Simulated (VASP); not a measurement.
# SrYO3 (a cell with a defect) in VASP: settings compared

Aim: see how the results for SrYO3 (a cell with a defect) move with the level of theory and the settings. Levels: PBEsol+D3(BJ), PBEsol. Tasks: single point.

All numbers are computed with VASP 6.6.1; they aren't measurements. Logs are shortened: lines on timing, memory, paths and dates and some standing lists are left out, and cuts for length are marked.

### 1 The cell of the first run

The cell holds a defect, 10 atoms: a = 8.260 Å, b = 4.130 Å, c = 4.130 Å, α = 90.00°, β = 90.00°, γ = 90.00°.

### 2 Single point, PBEsol+D3(BJ)

File INCAR:

```
PREC = Accurate ; ENCUT = 520
EDIFF = 1E-6 ; ISMEAR = -1
SIGMA = 0.05 ; LREAL = False
LASPH = True ; NELM = 120
ALGO = Normal ; ISIF = 2
LWAVE = False ; LCHARG = True
GGA = PS ; IVDW = 12
LELF = True ; LVHAR = True
NBANDS = 50 ; NELECT = 80.0
GGA_COMPAT = False
```

File KPOINTS:

```
Automatic mesh
0
Gamma
  2 2 2
  0.5 0.5 0.5
```

File POSCAR:

```
SrYO3
1.0
    8.2600000000      0.0000000000      0.0000000000
    0.0000000000      4.1300000000      0.0000000000
    0.0000000000      0.0000000000      4.1300000000
Sr Y O
2 2 6
Direct
    0.9994750000      0.9846980000      0.9724190000
    0.5001000000      0.0194340000      0.0388500000
    0.2407390000      0.4957390000      0.4753540000
    0.7446610000      0.4876870000      0.4944810000
    0.2434110000      0.4832060000      0.9932080000
    0.7444180000      0.5095650000      0.0223280000
    0.0121750000      0.5015160000      0.5038330000
    0.5022250000      0.5000390000      0.4673660000
    0.2415900000      0.9724210000      0.5132510000
    0.7491860000      0.9736430000      0.4963640000
```

Potentials or basis: VASP PAW PBE potentials, release 64 (Sr_sv, Y_sv, O).

Run with:

```console
cat potpaw_PBE.64/Sr_sv/POTCAR potpaw_PBE.64/Y_sv/POTCAR potpaw_PBE.64/O/POTCAR > POTCAR
mpirun -np 1 vasp_std > vasp.out
```

OUTCAR:

```text
PREC = Accurate
   ENCUT = 520
   EDIFF = 1E-6
   ISMEAR = -1
   LREAL = False
   LASPH = True
   NELM = 120
   ISIF = 2
   GGA = PS
   IVDW = 12
   NELECT = 80.0
 IVDW          = 12

 ion  position               nearest neighbor table
   1  0.999  0.985  0.972-   9 2.76   7 2.78  10 2.85   5 2.88   7 2.88   6 2.89   5 2.89   7 2.97
                            10 2.99   9 3.00   6 3.03   7 3.06   3 3.50   3 3.52   4 3.54   3 3.56
   2  0.500  0.019  0.039-   8 2.66   8 2.78  10 2.80   6 2.86   5 2.86   9 2.90   6 2.92  10 3.05
                             9 3.05   5 3.07   8 3.08   8 3.19   4 3.37   3 3.42   4 3.53   3 3.54
   3  0.241  0.496  0.475-   7 1.89   9 1.97   5 1.99   5 2.14   8 2.16   9 2.17   2 3.42   1 3.50
                             1 3.52   2 3.54   1 3.56   1 3.57   2 3.72   2 3.83   4 4.10   4 4.16
   4  0.745  0.488  0.494-   6 1.95   8 2.01  10 2.01  10 2.12   6 2.18   7 2.21   2 3.37   2 3.53
                             1 3.54   1 3.56   2 3.59   1 3.65   1 3.66   2 3.74   3 4.10   3 4.16
   5  0.243  0.483  0.993-   3 1.99   3 2.14   2 2.86   1 2.88   1 2.89   2 3.07
   6  0.744  0.510  0.022-   4 1.95   4 2.18   2 2.86   1 2.89   2 2.92   1 3.03
   7  0.012  0.502  0.504-   3 1.89   4 2.21   1 2.78   1 2.88   1 2.97   1 3.06
   8  0.502  0.500  0.467-   4 2.01   3 2.16   2 2.66   2 2.78   2 3.08   2 3.19
   9  0.242  0.972  0.513-   3 1.97   3 2.17   1 2.76   2 2.90   1 3.00   2 3.05
  10  0.749  0.974  0.496-   4 2.01   4 2.12   2 2.80   1 2.85   1 2.99   2 3.05

  LATTYP: Found a simple tetragonal cell.
 ALAT       =     4.1300000000
 C/A-ratio  =     2.0000000000

  Lattice vectors:

 A1 = (   0.0000000000,   4.1300000000,   0.0000000000)
 A2 = (   0.0000000000,   0.0000000000,   4.1300000000)
 A3 = (   8.2600000000,   0.0000000000,   0.0000000000)

Analysis of symmetry for initial positions (statically):
=====================================================================
 Subroutine PRICEL returns:
 Original cell was already a primitive cell.

 Routine SETGRP: Setting up the symmetry group for a
 simple tetragonal supercell.

 Subroutine GETGRP returns: Found  1 space group operations
 (whereof  1 operations were pure point group operations)
 out of a pool of 16 trial point group operations.

The static configuration has the point symmetry C_1 .

Analysis of symmetry for dynamics (positions and initial velocities):
=====================================================================
 Subroutine PRICEL returns:
 Original cell was already a primitive cell.

 Routine SETGRP: Setting up the symmetry group for a
 simple tetragonal supercell.

 Subroutine GETGRP returns: Found  1 space group operations
 (whereof  1 operations were pure point group operations)
[... 109 lines left out ...]
   NUPDOWN=      -1.0000    fix difference up-down
   EMIN   =  10.00;   EMAX   =-10.00  energy-range for DOS
   EFERMI =   0.00;   METHOD = LEGACY
   ISMEAR =    -1;   SIGMA  =   0.05  broadening in eV -4-tet -1-fermi 0-gaus
   EFERMI_NEDOS =   21; number of points for ismear=-14 and -15
   IALGO  =     38    algorithm
   IMIX   =      4    mixing-type and parameters
     AMIX     =   0.40;   BMIX     =  1.00
     AMIX_MAG =   1.60;   BMIX_MAG =  1.00
  volume/ion in A,a.u.               =      14.09        95.08
  Fermi-wavevector in a.u.,A,eV,Ry     =   1.355641  2.561791 25.004286  1.837763
  Thomas-Fermi vector in A             =   2.482712
   LORBIT       =      0    0 simple, 1 ext, 2 COOP (PROOUT), +10 PAW based schemes
   GGA     = PS    functional components
   LHFCALC =     F    Hartree Fock is set to
   AEXX    =    0.0000 exact exchange contribution
   IVDW    =    12    specifies the selected vdW correction
   LEPSILON=     F    determine dielectric tensor
   LRPA    =     F    only Hartree local field effects (RPA)
 non-spin polarized calculation
  energy-cutoff  :      520.00
  volume of cell :      140.89
 maximum number of plane-waves:      3793
 NGX is ok and might be reduce to    64
   NGX = 31   NGY = 15   NGZ = 15

 number of electron      80.0000004 magnetization

 Free energy of the ion-electron system (eV)
  ---------------------------------------------------
  ext. energy  EPLUGINS =         0.00000000
  ---------------------------------------------------
  free energy    TOTEN  =       -68.66523681 eV

  energy without entropy =      -68.66523681  energy(sigma->0) =      -68.66523681

 E-fermi :   3.8550     XC(G=0): -11.0095

 val. band max:        2.5067639661   @ k =   0.2500  -0.2500  -0.2500
 cond. band min:       7.4043587693   @ k =   0.2500   0.2500  -0.2500
 fundamental gap:      4.8975948032
 Fermi energy:         3.8549795080

 k-point     1 :       0.2500    0.2500    0.2500
  band No.  band energies     occupation
      1     -35.6822      2.00000
      2     -35.2217      2.00000
      3     -31.9939      2.00000
      4     -31.9749      2.00000
      5     -17.6203      2.00000
      6     -17.4011      2.00000
[... 201 lines left out ...]
     49       9.1913      0.00000
     50       9.4726      0.00000

------------------------ aborting loop because EDIFF is reached ----------------------------------------

 Edisp (eV)   -2.31374

 E8    (eV) :    -1.6082

  FORCE on cell =-STRESS in cart. coord.  units (eV):
  Direction    XX          YY          ZZ          XY          YZ          ZX
  --------------------------------------------------------------------------------------
  -------------------------------------------------------------------------------------
  Total      32.76181    29.91007    31.18340     0.10832     0.62798    -0.34353
  in kB     372.56176   340.13227   354.61243     1.23178     7.14133    -3.90657
  external pressure =      355.77 kB  Pullay stress =        0.00 kB

 VOLUME and BASIS-vectors are now :
 -----------------------------------------------------------------------------
  energy-cutoff  :      520.00
  volume of cell :      140.89
      direct lattice vectors                 reciprocal lattice vectors
     8.260000000  0.000000000  0.000000000     0.121065375  0.000000000  0.000000000
     0.000000000  4.130000000  0.000000000     0.000000000  0.242130751  0.000000000
     0.000000000  0.000000000  4.130000000     0.000000000  0.000000000  0.242130751

 POSITION                                       TOTAL-FORCE (eV/Angst)
 -----------------------------------------------------------------------------------
      8.25566      4.06680      4.01609         0.306468     -0.164684     -0.234537
      4.13083      0.08026      0.16045        -0.168966     -0.213376      0.033491
      1.98850      2.04740      1.96321         4.312201     -2.311795      1.780583
      6.15090      2.01415      2.04221         2.083120     -1.199098      3.001332
      2.01057      1.99564      4.10195         0.147333     -0.278618     -1.561471
      6.14889      2.10450      0.09221         0.270223     -0.355604     -3.509958
      0.10057      2.07126      2.08083        -5.862654     -0.117431      0.494953
      4.14838      2.06516      1.93022        -1.479540     -0.346823     -0.163616
      1.99553      4.01610      2.11973         0.233947      2.836068     -0.104938
      6.18828      4.02115      2.04998         0.157867      2.151363      0.264160
 -----------------------------------------------------------------------------------
    total drift:                                0.000183     -0.001195      0.000362

  FREE ENERGIE OF THE ION-ELECTRON SYSTEM (eV)
  ---------------------------------------------------
  free  energy   TOTEN  =       -70.9789757094 eV

  energy  without entropy=      -70.9789757094  energy(sigma->0) =      -70.97897571
```

stdout:

```text
POSCAR found type information on POSCAR SrY O
 POSCAR found :  3 types and      10 ions
 scaLAPACK will be used
 -----------------------------------------------------------------------------
|                                                                             |
|                                                                             |
|     You enforced a specific xc type in the INCAR file but a different       |
|     I HOPE YOU KNOW WHAT YOU ARE DOING!                                     |
|                                                                             |
 -----------------------------------------------------------------------------

 LDA part: xc-table for (Slater+PW92), standard interpolation
 POSCAR, INCAR and KPOINTS ok, starting setup
 FFT: planning ... GRIDC
 FFT: planning ... GRID_SOFT
 FFT: planning ... GRID
 WAVECAR not read
 entering main loop
 the old and the new charge density differ
 old charge density:    78.00000 new   80.00000
    0.110E+02
```

It took 51 s on 1 thread of Intel Xeon (Emerald Rapids), shared host; peak memory 0.27 GiB.

What came out:

* Free energy: -70.9790 eV
* Largest force: 5.885 eV/Å
* Dispersion energy per atom: -0.231 eV

Forces in eV/Å, atoms in the order of the input:
```
Sr   0.306 -0.165 -0.235
Sr  -0.169 -0.213  0.033
Y    4.312 -2.312  1.781
Y    2.083 -1.199  3.001
O    0.147 -0.279 -1.561
O    0.270 -0.356 -3.510
O   -5.863 -0.117  0.495
O   -1.480 -0.347 -0.164
O    0.234  2.836 -0.105
O    0.158  2.151  0.264
```

Caveat: the k points lie up to 0.76 Å⁻¹ apart; the cell carries a net charge on a neutralising background, which shifts energy and pressure; the cell is charged against a uniform background, so pressure and absolute levels hang on convention; three body term missing; the PAW data sets were made with another functional, which shifts forces and pressure a little.

### 3 Single point, PBEsol

File INCAR:

```
PREC     = Accurate       # precision mode
ENCUT    = 520            # plane-wave cutoff, eV
EDIFF    = 1E-6           # SCF threshold, eV
ISMEAR   = -1             # smearing method
SIGMA    = 0.05           # smearing width, eV
LREAL    = F              # projectors in reciprocal space
LASPH    = T              # aspherical terms in the spheres
NELM     = 120            # most SCF steps
ALGO     = Normal         # electronic algorithm
ISIF     = 2              # what is computed and relaxed
LWAVE    = F              # write WAVECAR
LCHARG   = F              # write CHGCAR
GGA      = PS             # functional
NELECT   = 80.0         
NBANDS   = 50             # bands
GGA_COMPAT= F
```

KPOINTS is that of step 2.

POSCAR is that of step 2.

Potentials or basis: VASP PAW PBE potentials, release 64 (Sr_sv, Y_sv, O).

Run with:

```console
cat potpaw_PBE.64/Sr_sv/POTCAR potpaw_PBE.64/Y_sv/POTCAR potpaw_PBE.64/O/POTCAR > POTCAR
mpirun -np 1 vasp_std > vasp.out
```

OUTCAR:

```text
PREC = Accurate
   ENCUT = 520
   EDIFF = 1E-6
   ISMEAR = -1
   LREAL = F
   LASPH = T
   NELM = 120
   ISIF = 2
   GGA = PS
   NELECT = 80.0

 ion  position               nearest neighbor table
   1  0.999  0.985  0.972-   9 2.76   7 2.78  10 2.85   5 2.88   7 2.88   6 2.89   5 2.89   7 2.97
                            10 2.99   9 3.00   6 3.03   7 3.06   3 3.50   3 3.52   4 3.54   3 3.56
   2  0.500  0.019  0.039-   8 2.66   8 2.78  10 2.80   6 2.86   5 2.86   9 2.90   6 2.92  10 3.05
                             9 3.05   5 3.07   8 3.08   8 3.19   4 3.37   3 3.42   4 3.53   3 3.54
   3  0.241  0.496  0.475-   7 1.89   9 1.97   5 1.99   5 2.14   8 2.16   9 2.17   2 3.42   1 3.50
[... 416 lines left out ...]
  external PRESSURE =     383.1008776 kB  Pullay stress =       0.0000000 kB

 VOLUME and BASIS-vectors are now :
 -----------------------------------------------------------------------------
  energy-cutoff  :      520.00
  volume of cell :      140.89
      direct lattice vectors                 reciprocal lattice vectors
     8.260000000  0.000000000  0.000000000     0.121065375  0.000000000  0.000000000
     0.000000000  4.130000000  0.000000000     0.000000000  0.242130751  0.000000000
     0.000000000  0.000000000  4.130000000     0.000000000  0.000000000  0.242130751

 POSITION                                       TOTAL-FORCE (eV/Angst)
 -----------------------------------------------------------------------------------
      8.25566      4.06680      4.01609         0.305996     -0.164764     -0.234566
      4.13083      0.08026      0.16045        -0.169309     -0.213676      0.032580
      1.98850      2.04740      1.96321         4.312241     -2.311394      1.780546
      6.15090      2.01415      2.04221         2.083484     -1.199149      3.001913
      2.01057      1.99564      4.10195         0.147474     -0.278536     -1.561545
      6.14889      2.10450      0.09221         0.270155     -0.355450     -3.509688
      0.10057      2.07126      2.08083        -5.862449     -0.117594      0.494634
      4.14838      2.06516      1.93022        -1.479369     -0.346512     -0.163028
      1.99553      4.01610      2.11973         0.234059      2.835966     -0.104806
      6.18828      4.02115      2.04998         0.157717      2.151109      0.263960
 -----------------------------------------------------------------------------------
    total drift:                                0.000183     -0.001195      0.000362

  FREE ENERGIE OF THE ION-ELECTRON SYSTEM (eV)
  ---------------------------------------------------
  free  energy   TOTEN  =       -68.6652368107 eV

  energy  without entropy=      -68.6652368107  energy(sigma->0) =      -68.66523681
```

OSZICAR:

```text
N       E                     dE             d eps       ncg     rms          rms(c)
DAV:   1     0.586063240303E+03    0.58606E+03   -0.43095E+04   400   0.160E+03
DAV:   2    -0.365102458064E+02   -0.62257E+03   -0.59425E+03   504   0.382E+02
DAV:   3    -0.811299357921E+02   -0.44620E+02   -0.44363E+02   536   0.947E+01
DAV:   4    -0.839341439285E+02   -0.28042E+01   -0.28008E+01   616   0.192E+01
DAV:   5    -0.840014462870E+02   -0.67302E-01   -0.67290E-01   504   0.307E+00    0.110E+02
DAV:   6    -0.685054341661E+02    0.15496E+02   -0.78187E+01   464   0.392E+01    0.940E+01
DAV:   7    -0.686856304729E+02   -0.18020E+00   -0.97159E+00   552   0.135E+01    0.310E+01
DAV:   8    -0.686777719215E+02    0.78586E-02   -0.77859E-01   536   0.452E+00    0.370E+00
DAV:   9    -0.686713237424E+02    0.64482E-02   -0.25498E-01   504   0.214E+00    0.165E+00
DAV:  10    -0.686651733187E+02    0.61504E-02   -0.37392E-02   480   0.940E-01    0.522E-01
DAV:  11    -0.686653027315E+02   -0.12941E-03   -0.26830E-03   568   0.238E-01    0.362E-01
DAV:  12    -0.686652312637E+02    0.71468E-04   -0.45828E-04   568   0.979E-02    0.103E-01
DAV:  13    -0.686652388151E+02   -0.75513E-05   -0.71988E-05   544   0.435E-02    0.379E-02
DAV:  14    -0.686652369557E+02    0.18593E-05   -0.25189E-05   584   0.220E-02    0.158E-02
DAV:  15    -0.686652368107E+02    0.14504E-06   -0.41510E-06   456   0.103E-02
   1 F= -.68665237E+02 E0= -.68665237E+02  d E =-.530780E-11
```

stdout:

```text
POSCAR found type information on POSCAR SrY O
 POSCAR found :  3 types and      10 ions
 scaLAPACK will be used
 -----------------------------------------------------------------------------
|                                                                             |
|                                                                             |
|     You enforced a specific xc type in the INCAR file but a different       |
|     I HOPE YOU KNOW WHAT YOU ARE DOING!                                     |
|                                                                             |
 -----------------------------------------------------------------------------

 LDA part: xc-table for (Slater+PW92), standard interpolation
 POSCAR, INCAR and KPOINTS ok, starting setup
 FFT: planning ... GRIDC
 FFT: planning ... GRID_SOFT
 FFT: planning ... GRID
 WAVECAR not read
 entering main loop
 the old and the new charge density differ
 old charge density:    78.00000 new   80.00000
    0.110E+02
```

Run time: 90 s. Hardware: 1 thread of Intel Xeon 8481C, shared host; peak memory 0.25 GiB.

What came out:

```
Free energy   : -68.6652 eV
Largest force : 5.884 eV/Å
```

Forces on the atoms (eV/Å):
```
Sr   0.306 -0.165 -0.235
Sr  -0.169 -0.214  0.033
Y    4.312 -2.311  1.781
Y    2.083 -1.199  3.002
O    0.147 -0.279 -1.562
O    0.270 -0.355 -3.510
O   -5.862 -0.118  0.495
O   -1.479 -0.347 -0.163
O    0.234  2.836 -0.105
O    0.158  2.151  0.264
```

Levels at points of the mesh, in eV from the Fermi level:
```csv
k point,band 38,band 39,band 40,band 41,band 42,band 43
"(0.25, 0.25, 0.25)",-2.10,-1.91,-1.35,3.57,3.75,4.00
```

Caveat: the k points lie up to 0.76 Å⁻¹ apart; the cell carries a net charge on a neutralising background, which shifts energy and pressure; the cell is charged against a uniform background, so pressure and absolute levels hang on convention; the PAW data sets were made with another functional, which shifts forces and pressure a little.
